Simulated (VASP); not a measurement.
# WS2 (Fm-3m) in VASP: a series of runs

The runs below take WS2 through single point, with LDA+U.

All numbers are computed with VASP 6.6.1; they aren't measurements. Logs are shortened: lines on timing, memory, paths and dates and some standing lists are left out, and cuts for length are marked.

## (1) The cell of the first run

It takes space group Fm-3m (No. 225, cubic). Conventional cell: a = 6.016 Å, b = 6.016 Å, c = 6.016 Å, α = 90.00°, β = 90.00°, γ = 90.00°. Within 3.4 Å of W (site symmetry m-3m) lie 8 S at 2.60 Å. Within 3.4 Å of S (site symmetry -43m) lie 4 W at 2.60 Å and 6 S at 3.01 Å.

## (2) Single point, LDA+U, collinear spin

Contents of INCAR:

```
ALGO     = Normal         # electronic algorithm
EDIFF    = 1E-6           # SCF threshold, eV
ENCUT    = 500            # plane-wave cutoff, eV
GGA      = CA             # functional
GGA_COMPAT= F            
ISIF     = 2              # what is computed and relaxed
ISMEAR   = 0              # smearing method
ISPIN    = 2              # spin polarisation
LASPH    = T              # aspherical terms in the spheres
LCHARG   = T              # write CHGCAR
LDAU     = T              # DFT+U
LDAUJ    = 0.5 0        
LDAUL    = 2 -1           # shell
LDAUPRINT= 1            
LDAUTYPE = 1            
LDAUU    = 7 0            # U, eV
LELF     = T              # ELF
LMAXMIX  = 4              # l up to which the mixer works
LORBIT   = 11             # projections on sites
LREAL    = F              # projectors in reciprocal space
LVHAR    = T            
LWAVE    = F              # write WAVECAR
MAGMOM   = 1.8 -0.08 -0.08 # initial moments
NBANDS   = 24             # bands
NELM     = 200            # most SCF steps
NUPDOWN  = 2.2            # fixed moment
PREC     = Accurate       # precision mode
SIGMA    = 0.05           # smearing width, eV
```

Contents of KPOINTS:

```
k-points
0
Gamma
  6 6 6
```

Contents of POSCAR:

```
WS2
1.0
    0.0000000000      3.0079352200      3.0079352200
    3.0079352200      0.0000000000      3.0079352200
    3.0079352200      3.0079352200      0.0000000000
W S
1 2
Direct
    0.0000000000      0.0000000000      0.0000000000
    0.2500000000      0.2500000000      0.2500000000
    0.7500000000      0.7500000000      0.7500000000
```

Potentials or basis: VASP PAW LDA potentials, release 64 (W_sv, S).

Started as:

```bash
$ cat potpaw_LDA.64/W_sv/POTCAR potpaw_LDA.64/S/POTCAR > POTCAR
$ mpirun -np 1 vasp_std > vasp.out
```

OUTCAR:

```text
EDIFF = 1E-6
   ENCUT = 500
   GGA = CA
   ISIF = 2
   ISMEAR = 0
   ISPIN = 2
   LASPH = T
   LORBIT = 11
   LREAL = F
   NELM = 200
   NUPDOWN = 2.2
   PREC = Accurate

 ion  position               nearest neighbor table
   1  0.000  0.000  0.000-   3 2.60   3 2.60   3 2.60   2 2.60   3 2.60   2 2.60   2 2.60   2 2.60

   2  0.250  0.250  0.250-   1 2.60   1 2.60   1 2.60   1 2.60
   3  0.750  0.750  0.750-   1 2.60   1 2.60   1 2.60   1 2.60

  LATTYP: Found a face centered cubic cell.
 ALAT       =     6.0158704400

  Lattice vectors:

 A1 = (   0.0000000000,   3.0079352200,   3.0079352200)
 A2 = (   3.0079352200,   0.0000000000,   3.0079352200)
 A3 = (   3.0079352200,   3.0079352200,   0.0000000000)

Analysis of symmetry for initial positions (statically):
=====================================================================
 Subroutine PRICEL returns:
 Original cell was already a primitive cell.

 Routine SETGRP: Setting up the symmetry group for a
 face centered cubic supercell.

 Subroutine GETGRP returns: Found 48 space group operations
 (whereof 48 operations were pure point group operations)
 out of a pool of 48 trial point group operations.

The static configuration has the point symmetry O_h .

Analysis of symmetry for dynamics (positions and initial velocities):
=====================================================================
 Subroutine PRICEL returns:
 Original cell was already a primitive cell.

 Routine SETGRP: Setting up the symmetry group for a
 face centered cubic supercell.

 Subroutine GETGRP returns: Found 48 space group operations
 (whereof 48 operations were pure point group operations)
 out of a pool of 48 trial point group operations.

The dynamic configuration has the point symmetry O_h .

Analysis of structural, dynamic, and magnetic symmetry:
=====================================================================
 Subroutine PRICEL returns:
 Original cell was already a primitive cell.

 Routine SETGRP: Setting up the symmetry group for a
 face centered cubic supercell.

 Subroutine GETGRP returns: Found 48 space group operations
 (whereof 48 operations were pure point group operations)
 out of a pool of 48 trial point group operations.

The overall configuration has the point symmetry O_h .

 Subroutine INISYM returns: Found 48 space group operations
 (whereof 48 operations are pure point group operations),
 and found     1 'primitive' translations

----------------------------------------------------------------------------------------

                                     Primitive cell

  volume of cell :      54.4296

  direct lattice vectors                    reciprocal lattice vectors
     0.000000000  3.007935220  3.007935220    -0.166226984  0.166226984  0.166226984
     3.007935220  0.000000000  3.007935220     0.166226984 -0.166226984  0.166226984
     3.007935220  3.007935220  0.000000000     0.166226984  0.166226984 -0.166226984

  length of vectors
     4.253862783  4.253862783  4.253862783     0.287913582  0.287913582  0.287913582

  position of ions in fractional coordinates (direct lattice)
     0.000000000  0.000000000  0.000000000
     0.250000000  0.250000000  0.250000000
     0.750000000  0.750000000  0.750000000

  ion indices of the primitive-cell ions
   primitive index   ion index
                 1           1
                 2           2
                 3           3

----------------------------------------------------------------------------------------

 KPOINTS: k-points

Automatic generation of k-mesh.
 Grid dimensions read from file:
 generate k-points for:    6    6    6

 Generating k-lattice:

  Cartesian coordinates                     Fractional coordinates (reciprocal lattice)
    -0.027704497  0.027704497  0.027704497     0.166666667  0.000000000  0.000000000
     0.027704497 -0.027704497  0.027704497     0.000000000  0.166666667  0.000000000
     0.027704497  0.027704497 -0.027704497     0.000000000  0.000000000  0.166666667

  Length of vectors
     0.047985597  0.047985597  0.047985597
[... 35 lines left out ...]
 SYSTEM =  unknown system
   PREC   = accura    normal or accurate (medium, high low for compatibility)
   ISTART =      0    job   : 0-new  1-cont  2-samecut
   ICHARG =      2    charge: 1-file 2-atom 10-const
   ISPIN  =      2    spin polarized calculation?
   LNONCOLLINEAR =      F non collinear calculations
   LSORBIT =      F    spin-orbit coupling
   LASPH  =      T    aspherical Exc in radial PAW
   ENCUT  =  500.0 eV  36.75 Ry    6.06 a.u.   7.76  7.76  7.76*2*pi/ulx,y,z
   NELM   =    200;   NELMIN=  2; NELMDL= -5     # of ELM steps
   EDIFF  = 0.1E-05   stopping-criterion for ELM
   LREAL  =      F    real-space projection
   EDIFFG = 0.1E-04   stopping-criterion for IOM
   NSW    =      0    number of steps for IOM
   IBRION =     -1    ionic relax: 0-MD 1-quasi-New 2-CG
   NFREE  =      0    steps in history (QN), initial steepest desc. (CG)
   ISIF   =      2    stress and relaxation
   ISYM   =      2    0-nonsym 1-usesym 2-fastsym
   POTIM  = 0.5000    time-step for ionic-motion
   TEBEG  =    0.0;   TEEND  =   0.0 temperature during run
   PSTRESS=    0.0 pullay stress
   NELECT =      26.0000    total number of electrons
   NUPDOWN=       2.2000    fix difference up-down
   EMIN   =  10.00;   EMAX   =-10.00  energy-range for DOS
   EFERMI =   0.00;   METHOD = LEGACY
   ISMEAR =     0;   SIGMA  =   0.05  broadening in eV -4-tet -1-fermi 0-gaus
   EFERMI_NEDOS =   21; number of points for ismear=-14 and -15
   IALGO  =     38    algorithm
   IMIX   =      4    mixing-type and parameters
     AMIX     =   0.40;   BMIX     =  1.00
     AMIX_MAG =   1.60;   BMIX_MAG =  1.00
  volume/ion in A,a.u.               =      18.14       122.44
  Fermi-wavevector in a.u.,A,eV,Ry     =   1.279737  2.418353 22.282634  1.637727
  Thomas-Fermi vector in A             =   2.412205
   LORBIT       =     11    0 simple, 1 ext, 2 COOP (PROOUT), +10 PAW based schemes
 LDA+U is selected, type is set to LDAUTYPE =  1
   angular momentum for each species LDAUL =     2   -1
   U (eV)           for each species LDAUU =   7.0  0.0
   J (eV)           for each species LDAUJ =   0.5  0.0
   GGA     = CA    functional components
   LHFCALC =     F    Hartree Fock is set to
   AEXX    =    0.0000 exact exchange contribution
   IVDW    =     0    specifies the selected vdW correction
   LEPSILON=     F    determine dielectric tensor
   LRPA    =     F    only Hartree local field effects (RPA)
 spin polarized calculation
 Gauss-broadening in eV      SIGMA  =   0.05
  energy-cutoff  :      500.00
  volume of cell :       54.43
 maximum number of plane-waves:      1411
   NGX = 15   NGY = 15   NGZ = 15

atom =   1  type =  1  l = 2

 onsite density matrix

spin component  1

  0.3036  0.0000  0.0000 -0.0000 -0.0000
  0.0000  0.3036 -0.0000 -0.0000 -0.0000
  0.0000 -0.0000  0.7709  0.0000  0.0000
 -0.0000 -0.0000  0.0000  0.3036  0.0000
 -0.0000 -0.0000  0.0000  0.0000  0.7709

spin component  2

  0.2070 -0.0000  0.0000 -0.0000 -0.0000
 -0.0000  0.2070 -0.0000  0.0000 -0.0000
  0.0000 -0.0000  0.0321  0.0000  0.0000
 -0.0000  0.0000  0.0000  0.2070  0.0000
 -0.0000 -0.0000  0.0000  0.0000  0.0321

 occupancies and eigenvectors

  o =  0.0321  v =  0.0000  0.0000  0.0000  0.0000  0.0000  0.0000 -0.0000  0.1083  0.0000 -0.9941      0.0000  0.0000  0.0000  0.0000  0.0000  0.0000  0.0000  0.0000  0.0000  0.0000
  o =  0.0321  v =  0.0000  0.0000  0.0000  0.0000  0.0000  0.0000  0.0000  0.9941 -0.0000  0.1083      0.0000  0.0000  0.0000  0.0000  0.0000  0.0000  0.0000  0.0000  0.0000  0.0000
  o =  0.2070  v =  0.0000  0.0000  0.0000  0.0000  0.0000  1.0000  0.0000  0.0000  0.0000  0.0000      0.0000  0.0000  0.0000  0.0000  0.0000  0.0000  0.0000  0.0000  0.0000  0.0000
  o =  0.2070  v =  0.0000  0.0000  0.0000  0.0000  0.0000  0.0000  0.3341 -0.0000 -0.9425 -0.0000      0.0000  0.0000  0.0000  0.0000  0.0000  0.0000  0.0000  0.0000  0.0000  0.0000
  o =  0.2070  v =  0.0000  0.0000  0.0000  0.0000  0.0000  0.0000  0.9425 -0.0000  0.3341 -0.0000      0.0000  0.0000  0.0000  0.0000  0.0000  0.0000  0.0000  0.0000  0.0000  0.0000
  o =  0.3036  v =  1.0000  0.0000  0.0000  0.0000  0.0000  0.0000  0.0000  0.0000  0.0000  0.0000      0.0000  0.0000  0.0000  0.0000  0.0000  0.0000  0.0000  0.0000  0.0000  0.0000
  o =  0.3036  v =  0.0000 -0.4433 -0.0000  0.8964  0.0000  0.0000  0.0000  0.0000  0.0000  0.0000      0.0000  0.0000  0.0000  0.0000  0.0000  0.0000  0.0000  0.0000  0.0000  0.0000
  o =  0.3036  v =  0.0000  0.8964  0.0000  0.4433 -0.0000  0.0000  0.0000  0.0000  0.0000  0.0000      0.0000  0.0000  0.0000  0.0000  0.0000  0.0000  0.0000  0.0000  0.0000  0.0000
  o =  0.7709  v =  0.0000 -0.0000  0.9976  0.0000 -0.0697  0.0000  0.0000  0.0000  0.0000  0.0000      0.0000  0.0000  0.0000  0.0000  0.0000  0.0000  0.0000  0.0000  0.0000  0.0000
  o =  0.7709  v =  0.0000  0.0000  0.0697  0.0000  0.9976  0.0000  0.0000  0.0000  0.0000  0.0000      0.0000  0.0000  0.0000  0.0000  0.0000  0.0000  0.0000  0.0000  0.0000  0.0000

 number of electron      26.0000001 magnetization       2.1999711

 Free energy of the ion-electron system (eV)
  ---------------------------------------------------
  ext. energy  EPLUGINS =         0.00000000
  ---------------------------------------------------
  free energy    TOTEN  =       -17.95621066 eV

  energy without entropy =      -17.95308053  energy(sigma->0) =      -17.95464559

 E-fermi :   7.1335     XC(G=0): -11.2209

 val. band max:        9.0427114707   @ k =  -0.3333   0.1667   0.0000
 cond. band min:       7.3946406282   @ k =   0.5000   0.5000   0.0000
 fundamental gap:     -1.6480708425
 Fermi energy:         9.0441587727

 spin component 1

 k-point     1 :       0.0000    0.0000    0.0000
  band No.  band energies     occupation
      1     -67.8828      1.00000
      2     -32.3468      1.00000
      3     -32.3468      1.00000
      4     -32.3468      1.00000
      5      -7.8793      1.00000
      6      -3.4182      1.00000
[... 421 lines left out ...]
     23      18.7451      0.00000
     24      20.0743      0.00000
 Fermi energy:         7.1334916733

 spin component 2

 k-point     1 :       0.0000    0.0000    0.0000
  band No.  band energies     occupation
      1     -67.1093      1.00000
      2     -31.3619      1.00000
      3     -31.3619      1.00000
      4     -31.3619      1.00000
      5      -7.7371      1.00000
      6      -3.3915      1.00000
[... 421 lines left out ...]
     23      19.0528      0.00000
     24      20.7347      0.00000

------------------------ aborting loop because EDIFF is reached ----------------------------------------

  FORCE on cell =-STRESS in cart. coord.  units (eV):
  Direction    XX          YY          ZZ          XY          YZ          ZX
  --------------------------------------------------------------------------------------
  -------------------------------------------------------------------------------------
  Total       -0.9665109     -0.9665109     -0.9665109      0.0000000      0.0000000     -0.0000000
  in kB      -28.4499764    -28.4499764    -28.4499764      0.0000000      0.0000000     -0.0000000
  external PRESSURE =     -28.4499764 kB  Pullay stress =       0.0000000 kB

 VOLUME and BASIS-vectors are now :
 -----------------------------------------------------------------------------
  energy-cutoff  :      500.00
  volume of cell :       54.43
      direct lattice vectors                 reciprocal lattice vectors
     0.000000000  3.007935220  3.007935220    -0.166226984  0.166226984  0.166226984
     3.007935220  0.000000000  3.007935220     0.166226984 -0.166226984  0.166226984
     3.007935220  3.007935220  0.000000000     0.166226984  0.166226984 -0.166226984

 POSITION                                       TOTAL-FORCE (eV/Angst)
 -----------------------------------------------------------------------------------
      0.00000      0.00000      0.00000        -0.000000     -0.000000      0.000000
      1.50397      1.50397      1.50397        -0.000000     -0.000000     -0.000000
      4.51190      4.51190      4.51190         0.000000      0.000000      0.000000
 -----------------------------------------------------------------------------------
    total drift:                                0.000000     -0.000000      0.000000

  FREE ENERGIE OF THE ION-ELECTRON SYSTEM (eV)
  ---------------------------------------------------
  free  energy   TOTEN  =       -17.9562106577 eV

  energy  without entropy=      -17.9530805301  energy(sigma->0) =      -17.95464559

 total charge

# of ion       s       p       d       tot
------------------------------------------
    1        2.308   6.230   3.096  11.634
    2        1.349   2.378   0.000   3.727
    3        1.349   2.378   0.000   3.727
--------------------------------------------------
tot          5.006  10.986   3.096  19.088

 magnetization (x)

# of ion       s       p       d       tot
------------------------------------------
    1        0.039   0.034   1.750   1.822
    2       -0.000  -0.021   0.000  -0.021
    3       -0.000  -0.021   0.000  -0.021
--------------------------------------------------
tot          0.038  -0.008   1.750   1.781
```

Wall time 31 s (1 thread of Intel Xeon 8481C, shared host); peak memory 0.17 GiB.

Results:

- Free energy: -17.9562 eV
- Pressure: -2.8 GPa
- Net moment: 2.20 μB per cell
- Site moments: W +1.82; S -0.02 μB
- Valence electrons inside the program's atomic spheres: W 11.63; S 3.73

Eigenvalues of the final occupation matrices:
| site | spin | trace | eigenvalues |
| --- | --- | --- | --- |
| site 1 d | 1 | 2.45 | 0.30 0.30 0.30 0.77 0.77 |
| site 1 d | 2 | 0.69 | 0.03 0.03 0.21 0.21 0.21 |

Caveat: spin-orbit coupling is left out, which moves the levels of the heavy elements; the total moment is fixed, so each spin has its own Fermi level and the state may be an excited one.

## (3) Single point, LDA+U, collinear spin

Contents of INCAR:

```
ALGO = Normal
EDIFF = 1E-6
ENCUT = 500
GGA = CA
GGA_COMPAT = F
ISIF = 2
ISMEAR = 0
ISPIN = 2
LASPH = T
LCHARG = T
LDAU = T
LDAUJ = 0.5 0
LDAUL = 2 -1
LDAUPRINT = 1
LDAUTYPE = 1
LDAUU = 7 0
LELF = T
LMAXMIX = 4
LORBIT = 11
LREAL = F
LVHAR = T
LWAVE = F
MAGMOM = 2 0 0
NBANDS = 24
NELM = 200
PREC = Accurate
SIGMA = 0.05
```

KPOINTS is that of step 2.

POSCAR is that of step 2.

Potentials or basis: VASP PAW LDA potentials, release 64 (W_sv, S).

Started as:

```bash
$ cat potpaw_LDA.64/W_sv/POTCAR potpaw_LDA.64/S/POTCAR > POTCAR
$ mpirun -np 1 vasp_std > vasp.out
```

Wall time 35 s (1 thread of Intel Xeon 8481C, shared host); peak memory 0.18 GiB.

Results (log left out):

```
Free energy                                           : -18.1031 eV
Pressure                                              : -3.4 GPa
Band gap on the k mesh                                : zero (filled and empty bands overlap)
Net moment                                            : 1.96 μB per cell
Site moments                                          : W +1.72; S -0.05 μB
Valence electrons inside the program's atomic spheres : W 11.62; S 3.73
```

Levels at points of the mesh, in eV from the Fermi level:
Spin up:
```
           k point  band 11  band 12  band 13  band 14  band 15  band 16  band 17  band 18
(0.00, 0.00, 0.00)    -3.95    -1.25    -1.25    -1.25     3.62     3.75     3.75     3.75
(0.50, 0.00, 0.00)    -3.60    -3.60    -2.93    -2.93     1.26     3.23     3.23     5.81
(0.50, 0.50, 0.00)    -3.27    -2.91    -2.91     0.20     1.40     2.97     2.97     3.51
```
Spin down:
```
           k point  band 9  band 10  band 11  band 12  band 13  band 14  band 15  band 16
(0.00, 0.00, 0.00)   -6.04    -1.20    -1.20    -1.20     0.58     0.58     4.09     4.11
(0.50, 0.00, 0.00)   -4.72    -3.60    -3.51    -3.51     0.95     0.95     2.10     4.91
(0.50, 0.50, 0.00)   -5.51    -2.43    -2.43    -0.55     0.21     2.22     2.28     3.43
```

Eigenvalues of the final occupation matrices:
```
    site  spin  trace               eigenvalues
site 1 d     1   2.39  0.28 0.28 0.28 0.77 0.77
site 1 d     2   0.72  0.04 0.04 0.21 0.21 0.21
```

Caveat: the cell stands under tension; spin-orbit coupling is left out, which moves the levels of the heavy elements.

The gap in the log of VASP goes by the Fermi energy; the results here count the filled bands.